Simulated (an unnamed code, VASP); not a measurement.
One calculation of Sc2BP3, two programs

File INCAR:

```
ALGO = Normal
EDIFF = 1E-6
EDIFFG = -0.04
ENCUT = 600
GGA = PE
IBRION = 2
ISIF = 3
ISMEAR = 0
LASPH = True
LCHARG = False
LREAL = False
LWAVE = False
NELM = 60
NSW = 90
PREC = Accurate
SIGMA = 0.1
```

The input KPOINTS:

```
k-points
0
Gamma
  6 6 2
```

File POSCAR:

```
Sc2BP3
1.0
    4.1848663800      0.0000000000      0.0000000000
   -2.0924331900      3.6242005900      0.0000000000
    0.0000000000      0.0000000000      7.6622387200
Sc B P
2 1 3
Direct
    0.6666666700      0.3333333300      0.5000000000
    0.3333333300      0.6666666700      0.0000000000
    0.3333333300      0.6666666700      0.5000000000
    0.3333333300      0.6666666700      0.2910629900
    0.3333333300      0.6666666700      0.7089370100
    0.6666666700      0.3333333300      0.0000000000
```

Input for the unnamed code:

```yaml
crystal:
  lattice:
    - [4.18486638, 0.0, 0.0]
    - [-2.09243319, 3.62420059, 0.0]
    - [0.0, 0.0, 7.66223872]
  atoms:
    - { symbol: Sc, position: [0.66666667, 0.33333333, 0.5] }
    - { symbol: Sc, position: [0.33333333, 0.66666667, 0.0] }
    - { symbol: B, position: [0.33333333, 0.66666667, 0.5] }
    - { symbol: P, position: [0.33333333, 0.66666667, 0.29106299] }
    - { symbol: P, position: [0.33333333, 0.66666667, 0.70893701] }
    - { symbol: P, position: [0.66666667, 0.33333333, 0.0] }
basis:
  ecutwfc: 420
kpoints:
  mp_grid: { grid: [6, 6, 2] }
hamiltonian:
  xc: pbe
scf:
  occupations: { method: gaussian, width: 0.1 }
  lower_state_search: "off"
output:
  forces: true
  stress: true
  eigenvalues: true
relax:
  adjacent_minimum: "off"
  f_tol: 0.04
  max_steps: 70
  cell: { stress_tol: 0.4 }
```

Alike in both runs: task relaxation of cell and atoms; functional PBE; k mesh 6 × 6 × 2; occupations gaussian, width 0.1 eV; no spin polarisation.

|  | VASP | unnamed code |
| --- | --- | --- |
| version | VASP 6.6.1 | unnamed code |
| potentials or method | VASP PAW PBE potentials, release 64 (Sc_sv, B, P), cutoff 600 eV | scalar-relativistic, plane waves, PAW |
| valence electrons in the cell | 40 | 40 |

```tsv
	VASP	unnamed code	unnamed code less VASP
gap on the k mesh at the Fermi level, each at its own relaxed structure (eV)	none	none	-
relaxed volume (Å³/atom)	23.37	23.41	+0.036
relaxed length of the cell vector where the two differ most in proportion (Å)	8.930	8.947	+0.0170
```

A gap of «none» marks a metal or a gap that the smearing closes.

The k mesh is coarse, so the values compare programs but aren't converged. Noted on VASP's run: the volume moved by over 15 %.

Cost of the runs:

|  | unnamed code | VASP |
| --- | --- | --- |
| wall time | 22 s | not given |
| run on | 1 thread | 1 core |
| processor | Intel Xeon 6975P-C (Granite Rapids) | virtual AMD Turin |
| launch command | `dft run input.yaml --threads 1 --pin off --max-ram 2560MiB --backend cpu --events-out ev --progress --plain --runs-dir out` | `mpirun -np 1 vasp_std > vasp.out` |

Each time is that of a single run on a host shared with other jobs, which can slow it. The unnamed code's time covers its whole relaxation, of 9 steps. The unnamed code was a development build. These times show the scale of the cost.
